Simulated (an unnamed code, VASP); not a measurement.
# CuSi16 in VASP and in the unnamed code

```
Si Cu
1.0
     0.00000    5.43000    5.43000
     5.43000    0.00000    5.43000
     5.43000    5.43000    0.00000
Si Cu
16 1
Direct
  0.98959 0.98974 0.03055
  0.12593 0.12608 0.13120
  0.00683 0.00697 0.50343
  0.11338 0.11353 0.65921
  0.00797 0.49897 0.99372
  0.12593 0.61642 0.13121
  0.00682 0.48240 0.50344
  0.14185 0.61813 0.62152
  0.49883 0.00812 0.99372
  0.61627 0.12608 0.13121
  0.48226 0.00697 0.50345
  0.61799 0.14200 0.62151
  0.49882 0.49897 0.99371
  0.63475 0.63490 0.09507
  0.51100 0.51115 0.46634
  0.61799 0.61814 0.62151
  0.81346 0.81361 0.55895
```

Alike in both runs: functional PBE; k mesh 2 × 2 × 2; occupations gaussian, width 0.02 eV; collinear spin.

The unnamed code relaxed the structure, and its values are those at the end. VASP's run is a single point on that final structure, the one shown.

|  | VASP | unnamed code |
| --- | --- | --- |
| version | VASP 6.6.1 | unnamed code |
| potentials or method | VASP PAW PBE potentials, release 64 (Si, Cu) | scalar-relativistic, plane waves, PAW |
| plane-wave cutoff (eV) | 520 | 420 |
| valence electrons in the cell | 75 | 83 |

VASP gave:

| Item | Value |
| --- | --- |
| rms of the force components (eV/Å) | 0.013 |
| net moment per atom (μB) | 0.01 |

Q: Estimate the unnamed code's values.

A: rms of the force components (eV/Å): 0.006; net moment per atom (μB): 0.01.

With one functional, cell and mesh, what is left measures potentials, basis and numerics. VASP's potentials hold 75 valence electrons a cell and the unnamed code's 83, so a difference there can come from the potentials and not from the codes.

The k mesh is coarse, so the values compare programs but aren't converged.

How long it took:

|  | VASP | unnamed code |
| --- | --- | --- |
| wall time | not given | 78 s |
| run on | 1 core | 2 threads |
| processor | AMD EPYC 7R43 (Zen 3) | Intel Xeon Platinum 8488C (Sapphire Rapids) |
| launch command | `mpirun -np 1 vasp_std > vasp.out` | `dft run input.yaml --threads 2 --pin off --max-ram 5120MiB --backend cpu --events-out ev --progress --plain --runs-dir out` |

Each time is that of a single run on a host shared with other jobs, which can slow it. The unnamed code's time covers its whole relaxation, of 5 steps. The unnamed code was a development build.
